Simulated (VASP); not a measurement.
Write the native input for VASP 6.6.1 that does the following.

```yaml
Task: single point
Functional: PBE
Potentials_or_basis: VASP PAW PBE potentials, release 64 (Pt, Te)
Cutoff: 500 eV
k_mesh: 8 × 8 × 8
Occupations: fermi-dirac, width 0.05 eV
Spin: no spin polarisation
Dipole_correction: no
Further_INCAR_settings: ALGO = Normal; EDIFF = 1e-06; NBANDS = 15
```

The structure of TePt lies in POSCAR:

```
TePt
1.0
    3.5591902800      0.0000000000      0.0000000000
    0.0000000000      3.5591902800      0.0000000000
    0.0000000000      0.0000000000      3.5591902800
Pt Te
1 1
Direct
    0.0092470000      0.0019700000     -0.0026300000
    0.4883540000      0.5016270000      0.5002610000
```

This cell differs from its parent crystal: atoms moved at random.

These files were run (other wordings do the same):

INCAR

```
SYSTEM = TePt
ALGO = Normal ; EDIFF = 1E-6
ENCUT = 500 ; GGA = PE
GGA_COMPAT = .False. ; ISIF = 2
ISMEAR = -1 ; LASPH = .True.
LCHARG = .True. ; LELF = .True.
LREAL = .False. ; LVHAR = .True.
LWAVE = .False. ; NBANDS = 15
NELM = 120 ; PREC = Accurate
SIGMA = 0.05
```

KPOINTS

```
k-points
0
Gamma
  8 8 8
  0 0 0
```

Potentials or basis: VASP PAW PBE potentials, release 64 (Pt, Te).

Command:

```console
$ cat potpaw_PBE.64/Pt/POTCAR potpaw_PBE.64/Te/POTCAR > POTCAR
$ mpirun -np 1 vasp_std > vasp.out
```

Results of the run:

```
Pressure               : -9.8 GPa
Largest force          : 0.100 eV/Å
Band gap on the k mesh : zero (bands 8 and 9 overlap by 3.13 eV)
```

Caveat: the cell differs from its parent crystal (atoms moved at random); the cell stands under tension; spin-orbit coupling is left out, which moves the levels of the heavy elements.

Run time: 120 s on 1 thread of Intel Xeon 8481C, on a shared host, peak memory 0.3 GiB.
